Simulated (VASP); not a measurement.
Set up this calculation in VASP 6.6.1, as the native input.

```yaml
Task: single point
Functional: LDA
Potentials_or_basis: VASP PAW LDA potentials, release 64 (Hf_pv)
Cutoff: 520 eV
k_mesh: 12 × 8 × 1
Occupations: fermi-dirac, width 0.05 eV
Spin: no spin polarisation
Dipole_correction: yes
Electric_field_eV/Å: -0.2 eV/Å
Further_INCAR_settings: ALGO = Normal; EDIFF = 1e-07; NBANDS = 39; EFIELD = -0.2
```

The structure of Hf lies in POSCAR:

```
Hf
1.0
    3.1189746401      0.0000000000      0.0000000000
    0.0000000000      4.9420572749      0.0000000000
    0.0000000000      0.0000000000     22.3026000000
Hf
6
Direct
    0.7500000000      0.7500000000      0.3631568204
    0.2500000000      0.2500000000      0.4027226110
    0.2500000000      0.7500000000      0.4773401564
    0.7500000000      0.2500000000      0.5226598223
    0.7500000000      0.7500000000      0.5972774648
    0.2500000000      0.2500000000      0.6368431251
```

The input as run:

INCAR

```
SYSTEM = Hf
ALGO = Normal
DIPOL = 0.5 0.5 0.500
EDIFF = 1E-7
EFIELD = -0.2
ENCUT = 520
GGA = CA
IDIPOL = 3
ISIF = 2
ISMEAR = -1
LASPH = .TRUE.
LCHARG = .FALSE.
LDIPOL = .TRUE.
LREAL = .FALSE.
LWAVE = .FALSE.
NBANDS = 39
NELM = 100
PREC = Accurate
SIGMA = 0.05
```

KPOINTS

```
k-points
0
G
  12 8 1
  0 0 0
```

Potentials or basis: VASP PAW LDA potentials, release 64 (Hf_pv).

Command:

```console
$ cat potpaw_LDA.64/Hf_pv/POTCAR > POTCAR
$ mpirun -np 1 vasp_std > vasp.out
```

It gave:

```yaml
Largest_force: 0.042 eV/Å
Band_gap_on_the_k_mesh: zero (bands 30 and 31 overlap by 0.49 eV)
```

Caveat: spin-orbit coupling is left out, which moves the levels of the heavy elements.

It took 49 min on 1 thread of Oxide Virtual Turin-like Processor (shared host), peak memory 0.5 GiB.
